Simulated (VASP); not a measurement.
# Si41H16Cl4 in VASP: further runs, part 2 of 2

VASP 6.6.1. The steps go on from the part before.

## 3. Single point, PBE

Input file INCAR:

```
SYSTEM = Si41H16Cl4
  ALGO = Normal
  EDIFF = 1E-6
  ENCUT = 520
  GGA = PE
  ISIF = 2
  ISMEAR = -1
  LASPH = .TRUE.
  LCHARG = .TRUE.
  LELF = .TRUE.
  LREAL = Auto
  LVHAR = .TRUE.
  LWAVE = .FALSE.
  NBANDS = 140
  NELM = 100
  PREC = Accurate
  SIGMA = 0.02
```

Input file KPOINTS:

```
k-points
0
G
  1 1 1
  0 0 0
```

Input file POSCAR:

```
Si41H16Cl4
1.0
    7.6791800000      0.0000000000      0.0000000000
    0.0000000000     15.3583590000      0.0000000000
    0.0000000000      0.0000000000     21.2555000000
H Si Cl
16 41 4
Direct
    0.4093926695      0.0000000000      0.0470466468
    0.0906086327      0.0000000000      0.0470466468
    0.9093939718      0.0000000000      0.0470466468
    0.5906099349      0.0000000000      0.0470466468
    0.4093926695      0.2500006674      0.0470466468
    0.0906086327      0.2500006674      0.0470466468
    0.9093939718      0.2500006674      0.0470466468
    0.5906099349      0.2500006674      0.0470466468
    0.4093926695      0.5000013348      0.0470466468
    0.0906086327      0.5000013348      0.0470466468
    0.9093939718      0.5000013348      0.0470466468
    0.5906099349      0.5000013348      0.0470466468
    0.4093926695      0.7500020022      0.0470466468
    0.0906086327      0.7500020022      0.0470466468
    0.9093939718      0.7500020022      0.0470466468
    0.5906099349      0.7500020022      0.0470466468
    0.2500006511      0.0000000000      0.0877655195
    0.7500019533      0.0000000000      0.0877655195
    0.2500006511      0.2500006674      0.0877655195
    0.7500019533      0.2500006674      0.0877655195
    0.2500006511      0.5000013348      0.0877655195
    0.7500019533      0.5000013348      0.0877655195
    0.2500006511      0.7500020022      0.0877655195
    0.7500019533      0.7500020022      0.0877655195
    0.2674504309      0.1112163090      0.1533109078
    0.7632585771      0.1251175337      0.1510997154
    0.2772431431      0.3793699574      0.1396626755
    0.7320182624      0.3788751129      0.1546235092
    0.2471748286      0.6184645117      0.1578226812
    0.7740019117      0.6229636903      0.1471666157
    0.2686614977      0.8772486696      0.1563313025
    0.7389851521      0.8807907147      0.1579497071
    0.0009766668     -0.0007552890      0.1836936322
    0.5104451257      0.1197002883      0.2150690410
    0.0159001352      0.4043465842      0.1978781962
    0.4872916119      0.3811019133      0.2218625767
    0.0138816905      0.7173943518      0.1895509398
    0.5271656609      0.6378025152      0.2058243749
    0.0046880005      0.8524348207      0.2155959634
    0.5037386804      0.8784206698      0.2275411070
   -0.0081519121     -0.0382918514      0.3010420832
    0.5036605471      0.0010482891      0.2899955306
    0.0259793363      0.2267559965      0.1808849474
    0.5902322904      0.2522079345      0.2657618028
   -0.0433509828      0.5653598799      0.2216085249
    0.5332991283      0.5276019398      0.2758627179
   -0.0102484901      0.7848104085      0.3197148973
    0.4798428999      0.7568582034      0.2776128531
    0.2354157605      0.0132696468      0.3495659947
    0.7476058642      0.0313640279      0.3448472160
    0.1209243695      0.1351772022      0.2825339324
    0.7964261809      0.1134626427      0.2591376350
    0.2415492279      0.5544016779      0.2716567477
    0.8048776041      0.5840011944      0.3207122862
    0.2190598475      0.7051664830      0.2707252241
    0.7562005318      0.7180519742      0.2852250006
   -0.1012998784      0.2683034040      0.2967043824
   -0.1633898411      0.4012993836      0.3110159723
    0.4080904472      0.1912183457      0.3379172449
    0.1980810451      0.3628838211      0.2839594458
   -0.0737318307      0.2297185526      0.3792712474
```

Potentials or basis: VASP PAW PBE potentials, release 64 (H, Si, Cl).

The run is started by

```sh
cat potpaw_PBE.64/H/POTCAR potpaw_PBE.64/Si/POTCAR potpaw_PBE.64/Cl/POTCAR > POTCAR
mpirun -np 1 vasp_gam > vasp.out
```

OUTCAR:

```text
SYSTEM = Si41H16Cl4
   EDIFF = 1E-6
   ENCUT = 520
   GGA = PE
   ISIF = 2
   ISMEAR = -1
   LASPH = .TRUE.
   LREAL = Auto
   NELM = 100
   PREC = Accurate

 ion  position               nearest neighbor table
   1  0.409  0.000  0.047-  17 1.50
   2  0.091  0.000  0.047-  17 1.50
   3  0.909  0.000  0.047-  18 1.50
   4  0.591  0.000  0.047-  18 1.50
   5  0.409  0.250  0.047-  19 1.50
   6  0.091  0.250  0.047-  19 1.50
[... 8 lines left out ...]
  15  0.909  0.750  0.047-  24 1.50
  16  0.591  0.750  0.047-  24 1.50
  17  0.250  0.000  0.088-   1 1.50   2 1.50  25 2.21  31 2.39  33 2.80
[... 45 lines left out ...]
  56  0.756  0.718  0.285-  47 2.19  48 2.21  54 2.22  38 2.73  37 2.84  45 3.11
  57  0.899  0.268  0.297-  61 1.86  58 2.12  44 2.47  52 2.63  51 2.68  43 2.72  60 2.73  35 3.10

  58  0.837  0.401  0.311-  57 2.12  35 2.77  54 2.82
  59  0.408  0.191  0.338-  44 2.28  51 2.64
  60  0.198  0.363  0.284-  35 2.39  36 2.60  57 2.73
  61  0.926  0.230  0.379-  57 1.86

  LATTYP: Found a simple orthorhombic cell.
 ALAT       =     7.6791800000
 B/A-ratio  =     1.9999998698
 C/A-ratio  =     2.7679387643

  Lattice vectors:

 A1 = (   7.6791800000,   0.0000000000,   0.0000000000)
 A2 = (   0.0000000000,  15.3583590000,   0.0000000000)
 A3 = (   0.0000000000,   0.0000000000,  21.2555000000)

Analysis of symmetry for initial positions (statically):
=====================================================================
 Subroutine PRICEL returns:
 Original cell was already a primitive cell.

 Routine SETGRP: Setting up the symmetry group for a
 simple orthorhombic supercell.

 Subroutine GETGRP returns: Found  1 space group operations
 (whereof  1 operations were pure point group operations)
 out of a pool of  8 trial point group operations.

The static configuration has the point symmetry C_1 .
[... 226 lines left out ...]
     AMIX     =   0.40;   BMIX     =  1.00
     AMIX_MAG =   1.60;   BMIX_MAG =  1.00
  volume/ion in A,a.u.               =      41.10       277.33
  Fermi-wavevector in a.u.,A,eV,Ry     =   0.714034  1.349329  6.936858  0.509845
  Thomas-Fermi vector in A             =   1.801828
   LORBIT       =      0    0 simple, 1 ext, 2 COOP (PROOUT), +10 PAW based schemes
   GGA     = PE    functional components
   LHFCALC =     F    Hartree Fock is set to
   AEXX    =    0.0000 exact exchange contribution
   IVDW    =     0    specifies the selected vdW correction
   LEPSILON=     F    determine dielectric tensor
   LRPA    =     F    only Hartree local field effects (RPA)
 non-spin polarized calculation
  energy-cutoff  :      520.00
  volume of cell :     2506.87
 maximum number of plane-waves:     33790
 NGX is ok and might be reduce to    60

 number of electron     208.0000010 magnetization

 Free energy of the ion-electron system (eV)
  ---------------------------------------------------
  ext. energy  EPLUGINS =         0.00000000
  ---------------------------------------------------
  free energy    TOTEN  =      -256.05337422 eV

  energy without entropy =     -256.02113872  energy(sigma->0) =     -256.03725647

 E-fermi :  -0.5393     XC(G=0):  -4.0743

 val. band max:       -0.5798224575   @ k =   0.0000   0.0000   0.0000
 cond. band min:      -0.4858462879   @ k =   0.0000   0.0000   0.0000
 fundamental gap:      0.0939761696
 Fermi energy:        -0.5393209830

 k-point     1 :       0.0000    0.0000    0.0000
  band No.  band energies     occupation
      1     -18.8592      2.00000
      2     -17.7371      2.00000
      3     -17.1391      2.00000
      4     -16.9697      2.00000
      5     -13.6127      2.00000
      6     -13.1827      2.00000
[... 108 lines left out ...]
    115       0.7112      0.00000
    116       0.8228      0.00000
 [bands above 116 left out]

------------------------ aborting loop because EDIFF is reached ----------------------------------------

  FORCE on cell =-STRESS in cart. coord.  units (eV):
  Direction    XX          YY          ZZ          XY          YZ          ZX
  --------------------------------------------------------------------------------------
  -------------------------------------------------------------------------------------
  Total       93.4889276     28.5273865     17.5519941      4.2369551     -1.1523163      6.1408503
  in kB       59.7502563     18.2323051     11.2177578      2.7079052     -0.7364636      3.9247148
  external PRESSURE =      29.7334398 kB  Pullay stress =       0.0000000 kB

 VOLUME and BASIS-vectors are now :
 -----------------------------------------------------------------------------
  energy-cutoff  :      520.00
  volume of cell :     2506.87
      direct lattice vectors                 reciprocal lattice vectors
     7.679180000  0.000000000  0.000000000     0.130222237  0.000000000  0.000000000
     0.000000000 15.358359000  0.000000000     0.000000000  0.065111123  0.000000000
     0.000000000  0.000000000 21.255500000     0.000000000  0.000000000  0.047046647

 POSITION                                       TOTAL-FORCE (eV/Angst)
 -----------------------------------------------------------------------------------
      3.14380      0.00000      1.00000        -0.268925     -0.021406     -0.242389
      0.69580      0.00000      1.00000         0.814855      0.054713      0.137091
      6.98340      0.00000      1.00000        -0.826655     -0.144975      0.045992
      4.53540      0.00000      1.00000         0.333688      0.155017     -0.167793
      3.14380      3.83960      1.00000        -0.415314     -0.329156     -0.116116
      0.69580      3.83960      1.00000         0.837078     -0.020663      0.030611
[... 53 lines left out ...]
      1.52110      5.57330      6.03570        -0.202314      0.135850      0.656156
      7.11298      3.52810      8.06160         0.777687     -1.324573      5.249680
 -----------------------------------------------------------------------------------
    total drift:                                0.004936      0.001487     -0.010705

  FREE ENERGIE OF THE ION-ELECTRON SYSTEM (eV)
  ---------------------------------------------------
  free  energy   TOTEN  =      -256.0533742230 eV

  energy  without entropy=     -256.0211387249  energy(sigma->0) =     -256.03725647
```

OSZICAR:

```text
N       E                     dE             d eps       ncg     rms          rms(c)
DAV:   1     0.139876744492E+04    0.13988E+04   -0.80338E+04   280   0.118E+03
DAV:   2    -0.851109670067E+02   -0.14839E+04   -0.14138E+04   348   0.225E+02
DAV:   3    -0.259861608856E+03   -0.17475E+03   -0.16939E+03   368   0.727E+01
[... 25 lines left out ...]
DAV:  29    -0.256053340322E+03   -0.44282E-04   -0.20541E-06   248   0.190E-03    0.353E-03
DAV:  30    -0.256053355725E+03   -0.15403E-04   -0.38210E-07   232   0.109E-03    0.273E-03
DAV:  31    -0.256053365518E+03   -0.97927E-05   -0.30817E-07   224   0.107E-03    0.161E-03
DAV:  32    -0.256053373983E+03   -0.84650E-05   -0.33310E-07   216   0.953E-04    0.197E-03
DAV:  33    -0.256053374223E+03   -0.23984E-06   -0.12280E-08   200   0.503E-04
   1 F= -.25605337E+03 E0= -.25603726E+03  d E =-.322355E-01
```

stdout:

```text
POSCAR found type information on POSCAR H SiCl
 POSCAR found :  3 types and      61 ions
 scaLAPACK will be used
 LDA part: xc-table for (Slater+PW92), standard interpolation
 POSCAR, INCAR and KPOINTS ok, starting setup
 FFT: planning ... GRIDC
 FFT: planning ... GRID_SOFT
 FFT: planning ... GRID
 WAVECAR not read
 entering main loop
```

It took 22 min on 1 thread of Intel Xeon Platinum 8375C at 2.90GHz (Ice Lake), shared host; peak memory 1.9 GiB.

What came out:

```yaml
Free_energy: -256.0534 eV
Largest_force: 5.833 eV/Å
```

Forces in eV/Å, atoms in the order of the input:
```
H   -0.269 -0.021 -0.242
H    0.815  0.055  0.137
H   -0.827 -0.145  0.046
H    0.334  0.155 -0.168
H   -0.415 -0.329 -0.116
H    0.837 -0.021  0.031
H   -0.909  0.019 -0.066
H    0.450 -0.096 -0.008
H   -0.863  0.402 -0.221
H    0.923 -0.088  0.077
H   -0.915 -0.193  0.072
H    0.880 -0.029 -0.095
H   -0.597 -0.090 -0.108
H    0.868  0.006  0.075
H   -0.841  0.273 -0.061
H    0.589 -0.106 -0.046
Si   0.094 -1.358 -0.441
Si   0.295  0.025  0.265
Si   0.013 -0.896  0.108
Si   0.192  0.689  0.402
Si   0.224  1.370 -1.449
Si  -0.343 -0.253 -0.856
Si   0.058  0.068  0.870
Si   0.151  0.673  0.354
Si  -1.138  2.233  1.117
Si  -0.647 -0.200 -0.643
Si  -0.445 -0.991  1.646
Si   1.000 -0.728 -0.441
Si   0.646  0.240 -0.103
Si  -0.921  0.056 -0.479
Si  -0.380 -0.258 -0.360
Si   0.527 -0.838 -0.413
Si  -0.115  1.091  0.138
Si  -0.438 -0.119 -0.929
Si  -0.046 -0.113 -0.088
Si   0.655  1.172 -0.297
Si  -0.051 -2.080 -0.044
Si  -0.496  0.420 -0.490
Si  -0.097  1.775  0.244
Si   0.019  1.598 -1.704
Si  -0.091 -0.344 -0.395
Si  -1.421  0.497 -0.682
Si  -0.491 -0.054  0.732
Si  -0.764 -1.063  0.531
Si   0.339 -0.719  1.135
Si   0.412 -1.305  0.675
Si   1.263  1.384  0.598
Si   1.082 -0.800  0.593
Si   0.456  0.652 -0.229
Si   0.462 -0.173  1.256
Si   0.390 -1.550 -1.037
Si   1.937 -0.536  0.205
Si  -0.152  0.562 -0.798
Si  -0.156 -1.087  0.057
Si  -1.297 -0.099  0.749
Si  -0.754 -0.168 -0.969
Si  -0.811  1.218 -5.646
Cl  -0.840  0.054  0.862
Cl   1.045  1.353  0.744
Cl  -0.202  0.136  0.656
Cl   0.778 -1.325  5.250
```

Caveat: the k points lie up to 0.82 Å⁻¹ apart, too coarse for converged energies, forces and pressures; there is no dipole correction, which matters where the two faces differ.
